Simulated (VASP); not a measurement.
# Cs2HgPdBr6 (I4/mmm) in VASP: single point with r2SCAN

Aim: the single point of Cs2HgPdBr6 with r2SCAN.

Everything below comes from runs of VASP 6.6.1. Logs are shortened: lines on timing, memory, paths and dates and some standing lists are left out, and cuts for length are marked.

## Step 1: The cell of the first run

The structure is tetragonal, space group I4/mmm (No. 139). The conventional cell has a = 7.729 Å, b = 7.729 Å, c = 11.309 Å, α = 90.00°, β = 90.00°, γ = 90.00°. Within 3.1 Å of Pd (site symmetry 4/mmm) lie 4 Br at 2.38 Å. Hg (site symmetry 4/mmm) has 6 Br at 2.40 to 3.08 Å within 3.2 Å. Within 3.3 Å of Br (site symmetry 4mm) lie 1 Hg at 2.40 Å and 1 Pd at 3.26 Å. Within 3.1 Å of Br (site symmetry m2m) lie 1 Pd at 2.38 Å and 1 Hg at 3.08 Å. Within 5.1 Å of Cs (site symmetry -4m2) lie 12 Br at 3.89 to 3.95 Å and 4 Pd at 4.79 Å and 4 Hg at 4.79 Å.

## Step 2: Single point, r2SCAN

File POSCAR:

```
Cs2HgPdBr6
1.0
    0.0000000000      7.7290920000      0.0000000000
    7.7290920000      0.0000000000      0.0000000000
    3.8645460000      3.8645460000     -5.6543420000
Pd Hg Br Cs
1 1 6 2
Direct
    0.0000000000      0.0000000000      0.0000000000
    0.5000000000      0.5000000000      0.0000000000
    0.2880000000      0.2880000000      0.4240000000
    0.7120000000      0.7120000000      0.5760000000
    0.2180000000      0.2180000000      0.0000000000
    0.2180000000      0.7820000000      0.0000000000
    0.7820000000      0.7820000000      0.0000000000
    0.7820000000      0.2180000000      0.0000000000
    0.7500000000      0.2500000000      0.5000000000
    0.2500000000      0.7500000000      0.5000000000
```

File INCAR.step1:

```
SYSTEM = Cs2HgPdBr6
  ALGO = Normal
  EDIFF = 1E-5
  ENCUT = 550
  GGA = PE
  GGA_COMPAT = .FALSE.
  ISMEAR = -1
  LASPH = .TRUE.
  LCHARG = .FALSE.
  LREAL = .FALSE.
  LWAVE = .TRUE.
  NBANDS = 52
  NELM = 120
  PREC = Accurate
  SIGMA = 0.0138
```

File INCAR.step2:

```
SYSTEM = Cs2HgPdBr6
  ALGO = Normal
  EDIFF = 1E-6
  ENCUT = 550
  GGA_COMPAT = .FALSE.
  ISIF = 2
  ISMEAR = -1
  ISTART = 1
  LASPH = .TRUE.
  LCHARG = .FALSE.
  LMIXTAU = .TRUE.
  LREAL = .FALSE.
  LWAVE = .FALSE.
  METAGGA = R2SCAN
  NBANDS = 52
  NELM = 120
  PREC = Accurate
  SIGMA = 0.0138
```

File KPOINTS:

```
k-points
0
G
  3 3 3
  0 0 0
```

Potentials or basis: VASP PAW PBE potentials, release 64 (Pd, Hg, Br, Cs_sv).

Command:

```bash
cat potpaw_PBE.64/Pd/POTCAR potpaw_PBE.64/Hg/POTCAR potpaw_PBE.64/Br/POTCAR potpaw_PBE.64/Cs_sv/POTCAR > POTCAR
cp INCAR.step1 INCAR
mpirun -np 1 vasp_std > vasp.out
cp INCAR.step2 INCAR
mpirun -np 1 vasp_std > vasp.out
```

OUTCAR:

```text
SYSTEM = Cs2HgPdBr6
   EDIFF = 1E-6
   ENCUT = 550
   ISIF = 2
   ISMEAR = -1
   ISTART = 1
   LASPH = .TRUE.
   LREAL = .FALSE.
   METAGGA = R2SCAN
   NELM = 120
   PREC = Accurate

 ion  position               nearest neighbor table
   1  0.000  0.000  0.000-   5 2.38   6 2.38   7 2.38   8 2.38
   2  0.500  0.500  0.000-   3 2.40   4 2.40   5 3.08   6 3.08   7 3.08   8 3.08
   3  0.288  0.288  0.424-   2 2.40
   4  0.712  0.712  0.576-   2 2.40
   5  0.218  0.218  0.000-   1 2.38   2 3.08
   6  0.218  0.782  0.000-   1 2.38   2 3.08
   7  0.782  0.782  0.000-   1 2.38   2 3.08
   8  0.782  0.218  0.000-   1 2.38   2 3.08
   9  0.750  0.250  0.500-
  10  0.250  0.750  0.500-

  LATTYP: Found a body centered tetragonal cell.
 ALAT       =     7.7290920000
 C/A-ratio  =     1.4631322800

  Lattice vectors:

 A1 = (  -3.8645460000,   3.8645460000,   5.6543420000)
 A2 = (   3.8645460000,  -3.8645460000,   5.6543420000)
 A3 = (   3.8645460000,   3.8645460000,  -5.6543420000)

Analysis of symmetry for initial positions (statically):
=====================================================================
 Subroutine PRICEL returns:
 Original cell was already a primitive cell.

 Routine SETGRP: Setting up the symmetry group for a
 body centered tetragonal supercell.

 Subroutine GETGRP returns: Found 16 space group operations
 (whereof 16 operations were pure point group operations)
 out of a pool of 16 trial point group operations.

The static configuration has the point symmetry D_4h.

Analysis of symmetry for dynamics (positions and initial velocities):
=====================================================================
 Subroutine PRICEL returns:
 Original cell was already a primitive cell.

 Routine SETGRP: Setting up the symmetry group for a
 body centered tetragonal supercell.

 Subroutine GETGRP returns: Found 16 space group operations
 (whereof 16 operations were pure point group operations)
 out of a pool of 16 trial point group operations.

The dynamic configuration has the point symmetry D_4h.

 Subroutine INISYM returns: Found 16 space group operations
 (whereof 16 operations are pure point group operations),
 and found     1 'primitive' translations

----------------------------------------------------------------------------------------

                                     Primitive cell

  volume of cell :     337.7840

  direct lattice vectors                    reciprocal lattice vectors
     0.000000000  7.729092000  0.000000000     0.000000000  0.129381304  0.088427619
     7.729092000  0.000000000  0.000000000     0.129381304  0.000000000  0.088427619
     3.864546000  3.864546000 -5.654342000     0.000000000  0.000000000 -0.176855238

  length of vectors
     7.729092000  7.729092000  7.863905838     0.156713004  0.156713004  0.176855238

  position of ions in fractional coordinates (direct lattice)
     0.000000000  0.000000000  0.000000000
     0.500000000  0.500000000  0.000000000
     0.288000000  0.288000000  0.424000000
     0.712000000  0.712000000  0.576000000
     0.218000000  0.218000000  0.000000000
     0.218000000  0.782000000  0.000000000
     0.782000000  0.782000000  0.000000000
     0.782000000  0.218000000  0.000000000
     0.750000000  0.250000000  0.500000000
     0.250000000  0.750000000  0.500000000

  ion indices of the primitive-cell ions
   primitive index   ion index
                 1           1
                 2           2
                 3           3
                 4           4
                 5           5
                 6           6
                 7           7
                 8           8
                 9           9
                10          10

----------------------------------------------------------------------------------------

 KPOINTS: k-points

Automatic generation of k-mesh.
 Grid dimensions read from file:
 generate k-points for:    3    3    3

 Generating k-lattice:

  Cartesian coordinates                     Fractional coordinates (reciprocal lattice)
     0.000000000  0.043127101  0.029475873     0.333333333  0.000000000  0.000000000
     0.043127101  0.000000000  0.029475873     0.000000000  0.333333333  0.000000000
     0.000000000  0.000000000 -0.058951746     0.000000000  0.000000000  0.333333333

  Length of vectors
     0.052237668  0.052237668  0.058951746

  Shift w.r.t. Gamma in fractional coordinates (k-lattice)
     0.000000000  0.000000000  0.000000000

 Subroutine IBZKPT returns following result:
 ===========================================

 Found      6 irreducible k-points:

 Following reciprocal coordinates:
            Coordinates               Weight
  0.000000  0.000000  0.000000      1.000000
  0.333333  0.000000  0.000000      8.000000
  0.333333  0.333333  0.000000      8.000000
 -0.333333  0.333333  0.000000      4.000000
  0.000000  0.000000  0.333333      2.000000
 -0.333333  0.000000  0.333333      4.000000
   k-points           NKPTS =      6   k-points in BZ     NKDIM =      6   number of bands    NBANDS=     52
   number of dos      NEDOS =    301   number of ions     NIONS =     10
   total plane-waves  NPLWV = 216000
   dimension x,y,z NGX =    60 NGY =   60 NGZ =   60
   dimension x,y,z NGXF=   120 NGYF=  120 NGZF=  120
   ions per type =               1   1   6   2
   NGX,Y,Z   is equivalent  to a cutoff of  12.91, 12.91, 12.68 a.u.
   NGXF,Y,Z  is equivalent  to a cutoff of  25.81, 25.81, 25.37 a.u.
 SYSTEM =  Cs2HgPdBr6
   PREC   = accura    normal or accurate (medium, high low for compatibility)
   ISTART =      1    job   : 0-new  1-cont  2-samecut
   ICHARG =      0    charge: 1-file 2-atom 10-const
   ISPIN  =      1    spin polarized calculation?
   LNONCOLLINEAR =      F non collinear calculations
   LSORBIT =      F    spin-orbit coupling
   LASPH  =      T    aspherical Exc in radial PAW
   ENCUT  =  550.0 eV  40.42 Ry    6.36 a.u.  14.78 14.78 15.04*2*pi/ulx,y,z
   NELM   =    120;   NELMIN=  2; NELMDL=  0     # of ELM steps
   EDIFF  = 0.1E-05   stopping-criterion for ELM
   LREAL  =      F    real-space projection
   EDIFFG = 0.1E-04   stopping-criterion for IOM
   NSW    =      0    number of steps for IOM
   IBRION =     -1    ionic relax: 0-MD 1-quasi-New 2-CG
   NFREE  =      0    steps in history (QN), initial steepest desc. (CG)
   ISIF   =      2    stress and relaxation
   ISYM   =      2    0-nonsym 1-usesym 2-fastsym
   POTIM  = 0.5000    time-step for ionic-motion
   TEBEG  =    0.0;   TEEND  =   0.0 temperature during run
   PSTRESS=    0.0 pullay stress
   NELECT =      82.0000    total number of electrons
   NUPDOWN=      -1.0000    fix difference up-down
   EMIN   =  10.00;   EMAX   =-10.00  energy-range for DOS
   EFERMI =   0.00;   METHOD = LEGACY
   ISMEAR =    -1;   SIGMA  =   0.01  broadening in eV -4-tet -1-fermi 0-gaus
   EFERMI_NEDOS =   21; number of points for ismear=-14 and -15
   IALGO  =     38    algorithm
   IMIX   =      4    mixing-type and parameters
     AMIX     =   0.40;   BMIX     =  1.00
     AMIX_MAG =   1.60;   BMIX_MAG =  1.00
  volume/ion in A,a.u.               =      33.78       227.95
  Fermi-wavevector in a.u.,A,eV,Ry     =   1.021252  1.929887 14.190285  1.042957
  Thomas-Fermi vector in A             =   2.154867
   LORBIT       =      0    0 simple, 1 ext, 2 COOP (PROOUT), +10 PAW based schemes
   METAGGA = R2SCAN    functional components
   LHFCALC =     F    Hartree Fock is set to
   AEXX    =    0.0000 exact exchange contribution
   IVDW    =     0    specifies the selected vdW correction
   LEPSILON=     F    determine dielectric tensor
   LRPA    =     F    only Hartree local field effects (RPA)
 non-spin polarized calculation
  energy-cutoff  :      550.00
  volume of cell :      337.78
 maximum number of plane-waves:      9915
   NGX = 29   NGY = 29   NGZ = 31

 number of electron      81.9999995 magnetization

 Free energy of the ion-electron system (eV)
  ---------------------------------------------------
  ext. energy  EPLUGINS =         0.00000000
  ---------------------------------------------------
  free energy    TOTEN  =      -213.27511250 eV

  energy without entropy =     -213.27511250  energy(sigma->0) =     -213.27511250

 E-fermi :   0.6648     XC(G=0):  -8.7133

 val. band max:        0.2544945587   @ k =   0.3333   0.0000   0.0000
 cond. band min:       2.1445393678   @ k =   0.3333   0.3333   0.0000
 fundamental gap:      1.8900448091
 Fermi energy:         0.6647791583

 k-point     1 :       0.0000    0.0000    0.0000
  band No.  band energies     occupation
      1     -20.4829      2.00000
      2     -20.4737      2.00000
      3     -14.9395      2.00000
      4     -14.5119      2.00000
      5     -14.2916      2.00000
      6     -13.8740      2.00000
[... 44 lines left out ...]
     51       7.1023      0.00000
     52       7.2157      0.00000

 k-point     2 :       0.3333    0.0000    0.0000
  band No.  band energies     occupation
      1     -20.4801      2.00000
      2     -20.4756      2.00000
      3     -14.9138      2.00000
      4     -14.5353      2.00000
      5     -14.2926      2.00000
      6     -13.8997      2.00000
[... 44 lines left out ...]
     51       7.4407      0.00000
     52       7.5498      0.00000

 k-point     3 :       0.3333    0.3333    0.0000
  band No.  band energies     occupation
      1     -20.4778      2.00000
      2     -20.4773      2.00000
      3     -14.9049      2.00000
      4     -14.5403      2.00000
      5     -14.2939      2.00000
      6     -13.8880      2.00000
[... 44 lines left out ...]
     51       7.5114      0.00000
     52       7.8735      0.00000

 k-point     4 :      -0.3333    0.3333    0.0000
  band No.  band energies     occupation
      1     -20.4797      2.00000
      2     -20.4757      2.00000
      3     -14.9208      2.00000
      4     -14.5180      2.00000
      5     -14.2939      2.00000
      6     -13.8845      2.00000
[... 44 lines left out ...]
     51       7.4790      0.00000
     52       7.7565      0.00000

 k-point     5 :       0.0000    0.0000    0.3333
  band No.  band energies     occupation
      1     -20.4806      2.00000
      2     -20.4750      2.00000
      3     -14.8991      2.00000
      4     -14.5359      2.00000
      5     -14.3282      2.00000
      6     -13.8798      2.00000
[... 44 lines left out ...]
     51       7.7155      0.00000
     52       7.7603      0.00000

 k-point     6 :      -0.3333    0.0000    0.3333
  band No.  band energies     occupation
      1     -20.4782      2.00000
      2     -20.4770      2.00000
      3     -14.9019      2.00000
      4     -14.5163      2.00000
      5     -14.3354      2.00000
      6     -13.9007      2.00000
[... 44 lines left out ...]
     51       7.5771      0.00000
     52       7.6628      0.00000

------------------------ aborting loop because EDIFF is reached ----------------------------------------

  FORCE on cell =-STRESS in cart. coord.  units (eV):
  Direction    XX          YY          ZZ          XY          YZ          ZX
  --------------------------------------------------------------------------------------
  -------------------------------------------------------------------------------------
  Total        5.7502117      5.7502117      4.7476098      0.0000000     -0.0000000      0.0000000
  in kB       27.2744114     27.2744114     22.5188688      0.0000000     -0.0000000      0.0000000
  external PRESSURE =      25.6892305 kB  Pullay stress =       0.0000000 kB

 VOLUME and BASIS-vectors are now :
 -----------------------------------------------------------------------------
  energy-cutoff  :      550.00
  volume of cell :      337.78
      direct lattice vectors                 reciprocal lattice vectors
     0.000000000  7.729092000  0.000000000     0.000000000  0.129381304  0.088427619
     7.729092000  0.000000000  0.000000000     0.129381304  0.000000000  0.088427619
     3.864546000  3.864546000 -5.654342000     0.000000000  0.000000000 -0.176855238

 POSITION                                       TOTAL-FORCE (eV/Angst)
 -----------------------------------------------------------------------------------
      0.00000      0.00000      0.00000         0.000000      0.000000      0.000000
      3.86455      3.86455      0.00000         0.000000      0.000000      0.000000
      3.86455      3.86455     -2.39744         0.000000      0.000000     -1.097339
      7.72909      7.72909     -3.25690         0.000000      0.000000      1.097339
      1.68494      1.68494      0.00000         0.552060      0.552060      0.000000
      6.04415      1.68494      0.00000        -0.552060      0.552060     -0.000000
      6.04415      6.04415      0.00000        -0.552060     -0.552060      0.000000
      1.68494      6.04415      0.00000         0.552060     -0.552060      0.000000
      3.86455      7.72909     -2.82717         0.000000      0.000000      0.000000
      7.72909      3.86455     -2.82717         0.000000      0.000000      0.000000
 -----------------------------------------------------------------------------------
    total drift:                                0.000000     -0.000000     -0.000000

  FREE ENERGIE OF THE ION-ELECTRON SYSTEM (eV)
  ---------------------------------------------------
  free  energy   TOTEN  =      -213.2751125035 eV

  energy  without entropy=     -213.2751125035  energy(sigma->0) =     -213.27511250
```

Run time: 9.8 min. Hardware: 1 thread of Intel Xeon (Emerald Rapids), shared host; peak memory 0.64 GiB.

What came out:

```yaml
Free_energy: -213.2751 eV
Pressure: 2.6 GPa
Largest_force: 1.097 eV/Å
Band_gap_on_the_k_mesh: 1.89 eV (least direct gap 1.94 eV)
```

Forces in eV/Å, atoms in the order of the input:
```
Pd   0.000  0.000  0.000
Hg   0.000  0.000  0.000
Br   0.000  0.000 -1.097
Br   0.000  0.000  1.097
Br   0.552  0.552  0.000
Br  -0.552  0.552  0.000
Br  -0.552 -0.552  0.000
Br   0.552 -0.552  0.000
Cs   0.000  0.000  0.000
Cs   0.000  0.000  0.000
```

Stress tensor (GPa, compression positive):
```
2.73 0.00 0.00
0.00 2.73 0.00
0.00 0.00 2.25
```

Levels at points of the mesh, in eV from the valence-band top:
```
           k point  band 37  band 38  band 39  band 40  band 41  band 42  band 43  band 44  band 45  band 46
(0.00, 0.00, 0.00)    -0.51    -0.25    -0.08    -0.02    -0.02     2.60     2.77     5.14     5.47     5.53
```

Caveat: the PAW data sets were made with another functional, which shifts forces and pressure a little; spin-orbit coupling is left out, which moves the levels of the heavy elements.
